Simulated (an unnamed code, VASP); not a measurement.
**TaN in VASP and in the unnamed code**

```
Ta N
1.0
     0.00000    2.20319    2.17427
     2.20319    0.00000    2.17427
     2.20319    2.20319    0.00000
Ta N
1 1
Direct
  0.49564 0.50436 0.50436
  0.05634 0.94366 0.94366
```

Change from the starting cell: mode 4 frozen in at -0.245 Å, equal normal strain along x and y +0.0133.

Alike in both runs: task single point; functional LDA; k mesh 18 × 18 × 18; occupations gaussian, width 0.15 eV; no spin polarisation.

|  | VASP | unnamed code |
| --- | --- | --- |
| version | VASP 6.6.1 | unnamed code |
| potentials or method | VASP PAW LDA potentials, release 64 (Ta_sv_GW, N) | scalar-relativistic, plane waves, PAW |
| plane-wave cutoff (eV) | 700 | 520 |
| valence electrons in the cell | 18 | 18 |

VASP gave:

```
gap on the k mesh at the Fermi level (eV)                     : none
pressure (GPa)                                                : 4.1
traceless stress, the component that is largest in VASP (GPa) : 21.17
rms of the force components (eV/Å)                            : 1.693
```

Which values does the unnamed code return?

gap on the k mesh at the Fermi level (eV): none; pressure (GPa): 2.9; traceless stress, the component that is largest in VASP (GPa): 20.83; rms of the force components (eV/Å): 1.654.

LDA's correlation is that of Perdew and Zunger in VASP and of Perdew and Wang (1992) in the unnamed code. Atom by atom the forces differ by 0.039 eV/Å (rms over components). A gap of «none» marks a metal or a gap that the smearing closes.

Neither program's run includes spin-orbit coupling.

How long it took:

|  | VASP | unnamed code |
| --- | --- | --- |
| wall time | not given | 12 s |
| run on | 1 core | 1 thread |
| processor | AMD EPYC 9R45 (Zen 5) | Intel Xeon 6975P-C (Granite Rapids) |
| launch command | `mpirun -np 1 vasp_std > vasp.out` | `dft run input.yaml --threads 1 --pin off --max-ram 2048MiB --backend cpu --events-out ev --progress --plain --runs-dir out` |

Each run was timed once on a host shared with other jobs, which can slow it. A run may also have computed things that aren't shown. The unnamed code was a development build. These times show the scale of the cost.
